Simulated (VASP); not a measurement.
# Al16N16O (a cell with a defect) in VASP: a series of runs, part 2 of 2

VASP 6.6.1.

### Step 3. Single point, PBE

File INCAR:

```
ALGO = Normal
EDIFF = 1E-6
ENCUT = 520
GGA = PE
GGA_COMPAT = False
ISIF = 2
ISMEAR = -1
LASPH = True
LCHARG = False
LREAL = Auto
LWAVE = False
NBANDS = 89
NELECT = 136.0
NELM = 120
PREC = Accurate
SIGMA = 0.01
```

File KPOINTS:

```
Automatic mesh
0
Gamma
  1 1 1
  0.25 0.25 0.25
```

File POSCAR:

```
Al16N16O
1.0
    6.2595139100      0.0000000600      0.0000000000
   -3.1297570100      5.4208980300      0.0000000000
    0.0000000000      0.0000000000     10.0348065900
Al N O
16 16 1
Direct
    0.3106477997      0.1558013039      0.2558052292
    0.1615446676      0.3228369139      0.4963140999
    0.3329583228      0.1659621662      0.7505099309
    0.1681162229      0.3381376997      0.9965445682
    0.3331390237      0.6667374963      0.2441987275
    0.1641828211      0.8356021392      0.4979545899
    0.3336823375      0.6657725270      0.7443965096
    0.1683737634      0.8318453815      0.9970822965
    0.8442210317      0.1556393322      0.2549155260
    0.6667133945      0.3333654221      0.5144666171
    0.8334591722      0.1658656822      0.7505203944
    0.6661841269      0.3338651548      1.0084115632
    0.8445961913      0.6901230993      0.2559552072
    0.6754945601      0.8373453871      0.4965919328
    0.8339953271      0.6668937379      0.7505969280
    0.6617488805      0.8316138646      0.9966183115
    0.3520470903      0.1760857654      0.4570504632
    0.1784051230      0.3526258894      0.1775433322
    0.3320818537      0.1684859178      0.9387822192
    0.1669398012      0.3303729345      0.6900317348
    0.3324140722      0.6663729810      0.4392827067
    0.1758644761      0.8237528108      0.1792188005
    0.3316086730      0.6683228425      0.9295718773
    0.1680637655      0.8318896546      0.6909161565
    0.8224215836      0.1766371449      0.4550612868
    0.6681073629      0.3322971489      0.1963558522
    0.8310715244      0.1683506949      0.9383240141
    0.6679229676      0.3320008880      0.7017205501
    0.8233906100      0.6480975903      0.4567355593
    0.6475595379      0.8220960690      0.1777340683
    0.8317160490      0.6678985530      0.9387775355
    0.6689922937      0.8321021600      0.6900236629
   -0.0006788620      0.0017604094      0.3213651375
```

Potentials or basis: VASP PAW PBE potentials, release 64 (Al, N, O).

Launch:

```bash
> cat potpaw_PBE.64/Al/POTCAR potpaw_PBE.64/N/POTCAR potpaw_PBE.64/O/POTCAR > POTCAR
> mpirun -np 1 vasp_std > vasp.out
```

OUTCAR:

```text
EDIFF = 1E-6
   ENCUT = 520
   GGA = PE
   ISIF = 2
   ISMEAR = -1
   LASPH = True
   LREAL = Auto
   NELECT = 136.0
   NELM = 120
   PREC = Accurate

 ion  position               nearest neighbor table
   1  0.311  0.156  0.256-  33 1.81  18 1.96  22 1.97  26 2.03  17 2.03  13 2.92   9 2.92   2 2.96
                             6 2.99   5 3.13   5 3.14   8 3.14  12 3.14   4 3.14  10 3.23   9 3.34
   2  0.162  0.323  0.496-  17 1.88  25 1.89  20 1.94  21 1.95  33 2.47   1 2.96   9 2.97  14 3.04
                             6 3.06   7 3.11  11 3.11   3 3.11  10 3.13  10 3.14   5 3.14   6 3.20
   3  0.333  0.166  0.751-  28 1.88  19 1.89  20 1.89  24 1.91  10 2.98   8 3.07   4 3.07   6 3.10
                             2 3.11  15 3.12  11 3.13   7 3.13  11 3.13   7 3.13  15 3.14  12 3.16
   4  0.168  0.338  0.997-  18 1.82  19 1.90  23 1.91  27 1.92   5 3.06  11 3.06   3 3.07  16 3.09
                             8 3.09   7 3.09  12 3.13  12 3.13   9 3.13   1 3.14   8 3.17  16 3.17
   5  0.333  0.667  0.244-  22 1.82  18 1.83  30 1.83  21 1.96  16 3.06   8 3.06   4 3.06   1 3.13
                            13 3.13   9 3.13   9 3.13  13 3.14   1 3.14   6 3.14  14 3.14   2 3.14
   6  0.164  0.836  0.498-  17 1.89  29 1.90  21 1.92  24 1.94  33 2.52  13 2.98   1 2.99   2 3.06
                            14 3.06   7 3.08   3 3.10  15 3.10  10 3.13  10 3.14   5 3.14  14 3.20
   7  0.334  0.666  0.744-  23 1.86  24 1.88  32 1.90  20 1.90   6 3.08   4 3.09  16 3.09  14 3.10
                             2 3.11   8 3.11   3 3.13  15 3.13  11 3.13  11 3.13  15 3.13   3 3.13
   8  0.168  0.832  0.997-  22 1.83  23 1.90  19 1.92  31 1.92   5 3.06   3 3.07  15 3.07  16 3.09
                             4 3.09   7 3.11  12 3.13  12 3.13   1 3.14  13 3.14   4 3.17  16 3.17
   9  0.844  0.156  0.255-  33 1.80  30 1.98  18 1.98  26 2.00  25 2.02  13 2.92   1 2.92   2 2.97
[... 16 lines left out ...]
  18  0.178  0.353  0.178-   4 1.82   5 1.83   1 1.96   9 1.98
  19  0.332  0.168  0.939-   3 1.89   4 1.90   8 1.92  12 1.94
  20  0.167  0.330  0.690-   3 1.89   7 1.90  11 1.91   2 1.94
  21  0.332  0.666  0.439-   6 1.92  14 1.95   2 1.95   5 1.96
  22  0.176  0.824  0.179-   5 1.82   8 1.83  13 1.96   1 1.97
[... 8 lines left out ...]
  31  0.832  0.668  0.939-  15 1.89  16 1.90   8 1.92  12 1.94
  32  0.669  0.832  0.690-  15 1.89   7 1.90  11 1.91  14 1.94
  33  0.999  0.002  0.321-   9 1.80   1 1.81  13 1.81   2 2.47  14 2.48   6 2.52

  LATTYP: Found a hexagonal cell.
 ALAT       =     6.2595139100
 C/A-ratio  =     1.6031287308

  Lattice vectors:

 A1 = (   6.2595139100,   0.0000000600,   0.0000000000)
 A2 = (  -3.1297570100,   5.4208980300,   0.0000000000)
 A3 = (   0.0000000000,   0.0000000000,  10.0348065900)

Analysis of symmetry for initial positions (statically):
=====================================================================
 Subroutine PRICEL returns:
 Original cell was already a primitive cell.

 Routine SETGRP: Setting up the symmetry group for a
 hexagonal supercell.

 Subroutine GETGRP returns: Found  1 space group operations
 (whereof  1 operations were pure point group operations)
 out of a pool of 24 trial point group operations.

The static configuration has the point symmetry C_1 .

Analysis of symmetry for dynamics (positions and initial velocities):
=====================================================================
 Subroutine PRICEL returns:
 Original cell was already a primitive cell.

 Routine SETGRP: Setting up the symmetry group for a
 hexagonal supercell.

 Subroutine GETGRP returns: Found  1 space group operations
 (whereof  1 operations were pure point group operations)
[... 122 lines left out ...]
 -0.250000  0.500000  0.250000      2.000000
  0.500000  0.250000  0.250000      2.000000
 -0.250000 -0.250000  0.250000      2.000000
  0.250000  0.500000  0.250000      2.000000
  0.500000 -0.250000  0.250000      2.000000
   k-points           NKPTS =      6   k-points in BZ     NKDIM =      6   number of bands    NBANDS=     89
   number of dos      NEDOS =    301   number of ions     NIONS =     33
   total plane-waves  NPLWV = 184320
   dimension x,y,z NGX =    48 NGY =   48 NGZ =   80
   dimension x,y,z NGXF=    96 NGYF=   96 NGZF=  160
   ions per type =              16  16   1
   NGX,Y,Z   is equivalent  to a cutoff of  12.75, 12.75, 13.25 a.u.
   NGXF,Y,Z  is equivalent  to a cutoff of  25.50, 25.50, 26.51 a.u.
 SYSTEM =  unknown system
   PREC   = accura    normal or accurate (medium, high low for compatibility)
   ISTART =      0    job   : 0-new  1-cont  2-samecut
   ICHARG =      2    charge: 1-file 2-atom 10-const
   ISPIN  =      1    spin polarized calculation?
   LNONCOLLINEAR =      F non collinear calculations
   LSORBIT =      F    spin-orbit coupling
   LASPH  =      T    aspherical Exc in radial PAW
   ENCUT  =  520.0 eV  38.22 Ry    6.18 a.u.  11.64 11.64 18.66*2*pi/ulx,y,z
   NELM   =    120;   NELMIN=  2; NELMDL= -5     # of ELM steps
   EDIFF  = 0.1E-05   stopping-criterion for ELM
   LREAL  =      T    real-space projection
   EDIFFG = 0.1E-04   stopping-criterion for IOM
   NSW    =      0    number of steps for IOM
[... 5 lines left out ...]
   TEBEG  =    0.0;   TEEND  =   0.0 temperature during run
   PSTRESS=    0.0 pullay stress
   NELECT =     136.0000    total number of electrons
   NUPDOWN=      -1.0000    fix difference up-down
   EMIN   =  10.00;   EMAX   =-10.00  energy-range for DOS
   EFERMI =   0.00;   METHOD = LEGACY
   ISMEAR =    -1;   SIGMA  =   0.01  broadening in eV -4-tet -1-fermi 0-gaus
   EFERMI_NEDOS =   21; number of points for ismear=-14 and -15
   IALGO  =     38    algorithm
   IMIX   =      4    mixing-type and parameters
     AMIX     =   0.40;   BMIX     =  1.00
     AMIX_MAG =   1.60;   BMIX_MAG =  1.00
  volume/ion in A,a.u.               =      10.32        69.63
  Fermi-wavevector in a.u.,A,eV,Ry     =   1.205630  2.278311 19.776675  1.453545
  Thomas-Fermi vector in A             =   2.341321
   LORBIT       =      0    0 simple, 1 ext, 2 COOP (PROOUT), +10 PAW based schemes
   GGA     = PE    functional components
   LHFCALC =     F    Hartree Fock is set to
   AEXX    =    0.0000 exact exchange contribution
   IVDW    =     0    specifies the selected vdW correction
   LEPSILON=     F    determine dielectric tensor
   LRPA    =     F    only Hartree local field effects (RPA)
 non-spin polarized calculation
  energy-cutoff  :      520.00
  volume of cell :      340.50
 maximum number of plane-waves:      9148
 NGX is ok and might be reduce to    48

 number of electron     135.9999991 magnetization

 Free energy of the ion-electron system (eV)
  ---------------------------------------------------
  ext. energy  EPLUGINS =         0.00000000
  ---------------------------------------------------
  free energy    TOTEN  =      -228.10835747 eV

  energy without entropy =     -228.10835747  energy(sigma->0) =     -228.10835747

 E-fermi :   7.7921     XC(G=0): -11.0374

 val. band max:        7.4731313426   @ k =  -0.2500  -0.2500   0.2500
 cond. band min:      11.4839811537   @ k =   0.2500   0.5000   0.2500
 fundamental gap:      4.0108498111
 Fermi energy:         7.7921031229

 k-point     1 :       0.2500    0.2500    0.2500
  band No.  band energies     occupation
      1     -10.9282      2.00000
      2      -8.6057      2.00000
      3      -8.0336      2.00000
      4      -7.9888      2.00000
      5      -7.8625      2.00000
      6      -7.4603      2.00000
[... 487 lines left out ...]
     79      13.1363      0.00000
     80      13.3428      0.00000
 [bands above 80 left out]

------------------------ aborting loop because EDIFF is reached ----------------------------------------

  FORCE on cell =-STRESS in cart. coord.  units (eV):
  Direction    XX          YY          ZZ          XY          YZ          ZX
  --------------------------------------------------------------------------------------
  -------------------------------------------------------------------------------------
  Total       29.1000333     26.8888700     42.0126982     -1.7921974     -0.0504594     -0.0433028
  in kB      136.9251461    126.5209017    197.6834452     -8.4328730     -0.2374278     -0.2037537
  external PRESSURE =     153.7098310 kB  Pullay stress =       0.0000000 kB

 VOLUME and BASIS-vectors are now :
 -----------------------------------------------------------------------------
  energy-cutoff  :      520.00
  volume of cell :      340.50
      direct lattice vectors                 reciprocal lattice vectors
     6.259513910  0.000000060  0.000000000     0.159756813  0.092235641  0.000000000
    -3.129757010  5.420898030  0.000000000    -0.000000002  0.184471279  0.000000000
     0.000000000  0.000000000 10.034806590     0.000000000  0.000000000  0.099653141

 POSITION                                       TOTAL-FORCE (eV/Angst)
 -----------------------------------------------------------------------------------
      1.45688      0.84458      2.56696         0.062472     -0.042667      0.011181
      0.00079      1.75007      4.98042        -0.114644      0.092110      0.007491
      1.56474      0.89966      7.53122         0.117057     -0.057837      0.005576
     -0.00596      1.83301     10.00013        -0.093175      0.063368     -0.043022
     -0.00144      3.61432      2.45049         0.069230     -0.041729      0.017395
     -1.58753      4.52971      4.99688        -0.172143      0.085505     -0.046321
[... 25 lines left out ...]
      1.58329      4.51074      6.92425        -0.198283      0.113769      0.041584
      6.24975      0.00954      3.22484         0.098711     -0.056836      0.018178
 -----------------------------------------------------------------------------------
    total drift:                                0.002167      0.000219     -0.001984

  FREE ENERGIE OF THE ION-ELECTRON SYSTEM (eV)
  ---------------------------------------------------
  free  energy   TOTEN  =      -228.1083574705 eV

  energy  without entropy=     -228.1083574705  energy(sigma->0) =     -228.10835747
```

It took 6.6 min on 1 thread of Intel Xeon (Emerald Rapids), shared host; peak memory 0.49 GiB.

Results:

* Free energy: -228.1084 eV
* Largest force: 0.237 eV/Å

Forces in eV/Å, atoms in the order of the input:
```
Al   0.062 -0.043  0.011
Al  -0.115  0.092  0.007
Al   0.117 -0.058  0.006
Al  -0.093  0.063 -0.043
Al   0.069 -0.042  0.017
Al  -0.172  0.086 -0.046
Al   0.131 -0.083  0.004
Al  -0.114  0.060  0.059
Al   0.020  0.009 -0.021
Al  -0.058  0.037  0.000
Al   0.127 -0.076 -0.030
Al  -0.104  0.059 -0.014
Al   0.063 -0.049  0.005
Al  -0.127  0.070 -0.002
Al   0.117 -0.081  0.004
Al  -0.101  0.045 -0.034
N    0.104 -0.126 -0.085
N   -0.131  0.003  0.098
N    0.181 -0.107 -0.033
N   -0.165  0.118  0.029
N    0.174 -0.095 -0.005
N   -0.024  0.038 -0.168
N    0.162 -0.094  0.002
N   -0.206  0.106 -0.053
N    0.055 -0.043  0.154
N   -0.148  0.079  0.005
N    0.174 -0.083  0.077
N   -0.179  0.104 -0.009
N    0.181 -0.037 -0.061
N   -0.067  0.090  0.088
N    0.165 -0.099 -0.021
N   -0.198  0.114  0.042
O    0.099 -0.057  0.018
```

Levels at points of the mesh, in eV from the Fermi level:
```csv
k point,band 66,band 67,band 68,band 69,band 70,band 71
"(0.25, 0.25, 0.25)",-1.14,-0.93,-0.32,3.72,4.19,4.37
```

Caveat: the k points lie up to 0.58 Å⁻¹ apart; the cell carries a net charge on a neutralising background, which shifts energy and pressure; the cell is charged against a uniform background, so pressure and absolute levels hang on convention.

### Step 4. Single point, LDA

File INCAR:

```
PREC = Accurate
ENCUT = 520
EDIFF = 1E-6
ISMEAR = -1
SIGMA = 0.01
LREAL = Auto
LASPH = True
NELM = 120
ALGO = Normal
ISIF = 2
LWAVE = False
LCHARG = False
NELECT = 136.0
NBANDS = 89
GGA_COMPAT = False
```

KPOINTS is that of step 3.

File POSCAR:

```
Al16N16O
1.0
    6.2595139100      0.0000000600      0.0000000000
   -3.1297570100      5.4208980300      0.0000000000
    0.0000000000      0.0000000000     10.0348065900
Al N O
16 16 1
Direct
    0.3150919600      0.1576712900      0.2408443500
    0.1648738200      0.3281800200      0.5008251700
    0.3341571000      0.1664973700      0.7550591800
    0.1706552700      0.3429740200      1.0101519600
    0.3340472400      0.6666598200      0.2685431500
    0.1648462600      0.8356653300      0.5003719300
    0.3340606700      0.6666871000      0.7484213100
    0.1703956500      0.8307418400      1.0112983400
    0.8437671600      0.1567858500      0.2402609000
    0.6673159600      0.3331942300      0.4949367200
    0.8340123000      0.1666320100      0.7545038500
    0.6668599000      0.3340740600      1.0074237800
    0.8430717500      0.6854000200      0.2408784800
    0.6723673600      0.8356431500      0.5008370600
    0.8342214200      0.6665305000      0.7550576900
    0.6582383300      0.8303002300      1.0102168100
    0.3318793800      0.1672235200      0.4405516400
    0.1931939600      0.3859778000      0.1900342600
    0.3322760100      0.1689612800      0.9432429000
    0.1669510000      0.3285227200      0.6914993900
    0.3331111000      0.6673731600      0.4560661800
    0.1936269700      0.8077096900      0.1913631300
    0.3319956300      0.6691679000      0.9327790000
    0.1667944700      0.8337459800      0.6912361300
    0.8335281900      0.1669778500      0.4410259000
    0.6683833200      0.3322456400      0.1936849100
    0.8322311100      0.1685657600      0.9423694600
    0.6684294700      0.3321156500      0.6902278800
    0.8331284600      0.6684613700      0.4405895300
    0.6146756000      0.8069895800      0.1900490200
    0.8322014900      0.6686893300      0.9432508600
    0.6721035000      0.8336626300      0.6914693700
    0.0013238000     -0.0005805900      0.1930815300
```

Potentials or basis: VASP PAW LDA potentials, release 64 (Al, N, O).

Launch:

```bash
> cat potpaw_LDA.64/Al/POTCAR potpaw_LDA.64/N/POTCAR potpaw_LDA.64/O/POTCAR > POTCAR
> mpirun -np 1 vasp_std > vasp.out
```

It took 7.3 min on 1 thread of Intel Xeon (Emerald Rapids), shared host; peak memory 0.4 GiB.

The run converged. Its results:

```yaml
Free_energy: -250.9258 eV
Largest_force: 0.324 eV/Å
```

Forces in eV/Å, atoms in the order of the input:
```
Al  -0.070 -0.058 -0.031
Al  -0.121  0.082  0.006
Al   0.090 -0.078  0.009
Al  -0.052  0.046  0.045
Al   0.012 -0.013 -0.141
Al  -0.111  0.060  0.001
Al   0.095 -0.058  0.033
Al  -0.065  0.036  0.055
Al   0.134 -0.078  0.031
Al  -0.123  0.063  0.010
Al   0.112 -0.065  0.010
Al  -0.109  0.062  0.010
Al   0.014  0.116 -0.038
Al  -0.135  0.062  0.002
Al   0.109 -0.045  0.009
Al  -0.073  0.016  0.040
N    0.144 -0.098  0.033
N    0.009 -0.152  0.012
N    0.156 -0.080 -0.026
N   -0.166  0.111 -0.016
N    0.154 -0.085 -0.052
N    0.015 -0.015 -0.065
N    0.123 -0.075  0.021
N   -0.175  0.110 -0.009
N    0.193 -0.112 -0.029
N   -0.155  0.091 -0.088
N    0.134 -0.072  0.055
N   -0.153  0.094  0.001
N    0.171 -0.060  0.027
N    0.153  0.075  0.011
N    0.140 -0.099 -0.027
N   -0.174  0.091 -0.012
O   -0.275  0.129  0.114
```

Levels at points of the mesh, in eV from the Fermi level:
```tsv
k point	band 64	band 65	band 66	band 67	band 68	band 69	band 70	band 71	band 72	band 73
(0.25, 0.25, 0.25)	-3.30	-3.24	-2.39	-1.34	-0.26	1.92	2.39	2.45	2.55	2.66
```

Caveat: the k points lie up to 0.58 Å⁻¹ apart; the cell carries a net charge on a neutralising background, which shifts energy and pressure; the cell is charged against a uniform background, so pressure and absolute levels hang on convention.
